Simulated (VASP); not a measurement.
Input of a VASP 6.6.1 run:

INCAR

```
SYSTEM = KI
PREC = Accurate
ENCUT = 600
EDIFF = 1E-8
ISMEAR = 0
SIGMA = 0.01
LREAL = .FALSE.
LASPH = .TRUE.
NELM = 100
ALGO = Normal
ISIF = 3
LWAVE = .FALSE.
LCHARG = .FALSE.
GGA = PS
NBANDS = 15
IBRION = 6
NFREE = 2
POTIM = 0.015
NSW = 1
```

File KPOINTS:

```
regular mesh
0
G
  6 6 6
  0 0 0
```

POSCAR

```
KI
1.0
    0.0000000000      3.5024818590      3.5024818590
    3.5024818590      0.0000000000      3.5024818590
    3.5024818590      3.5024818590      0.0000000000
K I
1 1
Direct
    0.0000000000      0.0000000000      0.0000000000
    0.5000000000      0.5000000000      0.5000000000
```

Potentials or basis: VASP PAW PBE potentials, release 64 (K_sv, I).

The run is started by

```bash
$ cat potpaw_PBE.64/K_sv/POTCAR potpaw_PBE.64/I/POTCAR > POTCAR
$ mpirun -np 1 vasp_std > vasp.out
```

**Question.** Predict the elastic constants C11, C12, C44.

**Answer.** 30, 4, 3 GPa.

**Question.** Predict the Voigt bulk modulus.

**Answer.** 13 GPa.

**Question.** What does it give for the highest phonon frequency at Γ, LO-TO splitting left out?

**Answer.** 100 cm⁻¹.

Clamped-ion elastic tensor (GPa):
```
30  4  4  0  0  0
 4 30  4  0  0  0
 4  4 30  0  0  0
 0  0  0  3  0  0
 0  0  0  0  3  0
 0  0  0  0  0  3
```

Pressure term: the cell is under a pressure of 0.06 GPa, the mean of the first three numbers on the first "in kB" line of OUTCAR. With IBRION = 6, VASP's tables follow a convention in which the nine constants of the upper-left block (C11, C12, …, C33) lack the cell's pressure, while stability, moduli and sound speeds follow from the slopes of stress against strain, which include it. So 0.06 GPa was added to those nine, and the others, such as C44, are unchanged.

Caveat: the PAW data sets were made with another functional, which shifts forces and pressure a little.

The PBEsol elastic-constant run behind this (2 atoms in its input) took 18 min of wall time on one MPI rank of virtual AMD Turin. The host was shared with other jobs, which can slow a run.
